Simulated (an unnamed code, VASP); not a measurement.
## One calculation of SnO, two programs

```
Sn O
1.0
     3.47810    0.00000    0.00000
     0.00000    5.26598    0.00000
     0.00000    0.00000    3.60065
Sn O
2 2
Direct
  0.00000 0.23451 0.52699
  0.50000 0.76549 0.02699
  0.00000 0.88361 0.72301
  0.50000 0.11639 0.22301
```

Change from the starting cell: volume 16.487 Å^3 an atom, stretch along a over the lengths across it, relative to the relaxed cell 1.1290.

Alike in both runs: task single point; functional PBE; dispersion D3(BJ); k mesh 10 × 6 × 8; occupations gaussian, width 0.05 eV; no spin polarisation.

|  | VASP | unnamed code |
| --- | --- | --- |
| version | VASP 6.6.1 | unnamed code |
| potentials or method | VASP PAW PBE potentials, release 64 (Sn_d, O) | scalar-relativistic, plane waves, PAW |
| plane-wave cutoff (eV) | 520 | 520 |
| valence electrons in the cell | 40 | 40 |

|  | VASP | unnamed code | unnamed code less VASP |
| --- | --- | --- | --- |
| gap on the k mesh at the Fermi level (eV) | 0.92 | 0.93 | +0.017 |
| least direct gap on the mesh (eV) | 2.21 | 2.22 | +0.009 |
| pressure (GPa) | 13.9 | 13.6 | -0.36 |
| traceless stress, the component that is largest in VASP (GPa) | 10.85 | 10.69 | -0.156 |
| rms of the force components (eV/Å) | 1.269 | 1.225 | -0.0440 |

Atom by atom the forces differ by 0.048 eV/Å (rms over components).

Time and hardware:

- unnamed code: 11 s of wall time on 1 thread of an Intel Xeon 6975P-C (Granite Rapids), started by `dft run input.yaml --threads 1 --pin off --max-ram 2048MiB --backend cpu --events-out ev --progress --plain --runs-dir out`.

Each time is that of a single run on a shared host, so it is rough. A run may also have computed things that aren't shown. The unnamed code was a development build.
